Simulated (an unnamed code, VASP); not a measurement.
# One calculation of Mg3Te2O, two programs

```
Mg Te O
1.0
     5.27215    0.00000    0.00000
    -2.63608    4.56582    0.00000
     0.00000    0.00000    9.57413
Mg Te O
3 2 1
Direct
  0.00000 0.00000 0.19603
  0.00000 0.00000 0.80397
  0.00000 0.00000 0.50000
  0.33333 0.66667 0.00000
  0.66667 0.33333 0.00000
  0.00000 0.00000 0.00000
```

Alike in both runs: task relaxation of cell and atoms; functional PBE; k mesh 12 × 12 × 4; occupations gaussian, width 0.1 eV; no spin polarisation.

```csv
,VASP,unnamed code
version,VASP 6.6.1,unnamed code
potentials or method,"VASP PAW PBE potentials, release 64 (Mg, Te, O)","scalar-relativistic, plane waves, PAW"
plane-wave cutoff (eV),600,420
valence electrons in the cell,24,68
```

```tsv
	VASP	unnamed code	unnamed code less VASP
gap on the k mesh at the Fermi level, each at its own relaxed structure (eV)	none	none	-
relaxed volume (Å³/atom)	38.34	38.45	+0.115
relaxed length of the cell vector where the two differ most in proportion (Å)	5.270	5.276	+0.0062
```

A gap of «none» marks a metal or a gap that the smearing closes. VASP's potentials hold 24 valence electrons a cell and the unnamed code's 68, so a difference there can come from the potentials and not from the codes.

Spin-orbit coupling is off throughout.

Cost of the runs:

|  | VASP | unnamed code |
| --- | --- | --- |
| wall time | not given | 289 s |
| run on | 1 core | 1 thread |
| processor | Intel Xeon 6975P-C (Granite Rapids) | Intel Xeon at 2.5 GHz (Skylake/Cascade Lake) |
| launch command | `mpirun -np 1 vasp_std > vasp.out` | `dft run input.yaml --threads 1 --pin off --max-ram 2560MiB --backend cpu --events-out ev --progress --plain --runs-dir out` |

Each time is that of a single run on a host shared with other jobs, which can slow it. The unnamed code's time covers its whole relaxation, of 4 steps. The unnamed code was a development build.
